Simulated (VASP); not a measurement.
GaMo:

```
Ga Mo
1.0
     1.70003    0.98151    3.67756
    -1.70003    0.98151    3.67756
     0.00000   -1.96303    3.67756
Ga Mo
1 1
Direct
  0.50000 0.50000 0.50000
  0.00000 0.00000 0.00000
```

The cell was generated, and may not be a known phase.

* Program: VASP 6.6.1
* Task: relaxation of cell and atoms
* Functional: PBE
* Potentials or basis: VASP PAW PBE potentials, release 64 (Ga_d, Mo_sv)
* Cutoff: 600 eV
* k mesh: 7 × 7 × 7
* Occupations: gaussian, width 0.2 eV
* Spin: no spin polarisation

At the start: pressure -12.7 GPa; volume 18.41 Å³/atom.

Question: Where does the relaxation end?

Answer: Over 13 steps the energy falls by 435.1 meV/atom and the volume is 15.73 Å³/atom (-14.5 %); space group R-3m (No. 166, to 0.1 Å) before and after.

The path:
```
step  energy change (eV)  largest force (eV/Å)  pressure (GPa)  volume (Å³)
   1              0.0000                0.0000          -12.71        36.82
   2             -0.0015                0.0000           21.35        29.56
   3             -0.1845                0.0000            0.71        32.88
   4             -0.2496                0.0000            0.91        32.61
   5             -0.5760                0.0000            2.64        31.53
   6             -0.4658                0.0000           24.53        28.38
   7             -0.8142                0.0000            6.78        30.41
   8             -0.8105                0.0000           11.16        29.70
   9             -0.8260                0.0000            9.55        29.94
  10             -0.8479                0.0000            5.81        30.46
  11             -0.8483                0.0000            5.47        30.54
  12             -0.8613                0.0000            3.35        30.86
  13             -0.8701                0.0000           -0.20        31.46
```

Final structure:
```
CELL_PARAMETERS angstrom
1.43330 0.82751 4.42121
-1.43330 0.82751 4.42121
0.00000 -1.65503 4.42121
ATOMIC_POSITIONS crystal
Ga 0.50000 0.50000 0.50000
Mo 0.00000 0.00000 0.00000
```

Run time: the PBE cell relaxation behind this (2 atoms in its input) took 5.1 min on one MPI rank of Intel Xeon (Emerald Rapids). Command: `mpirun -np 1 vasp_std > vasp.out`. The host was shared with other jobs.
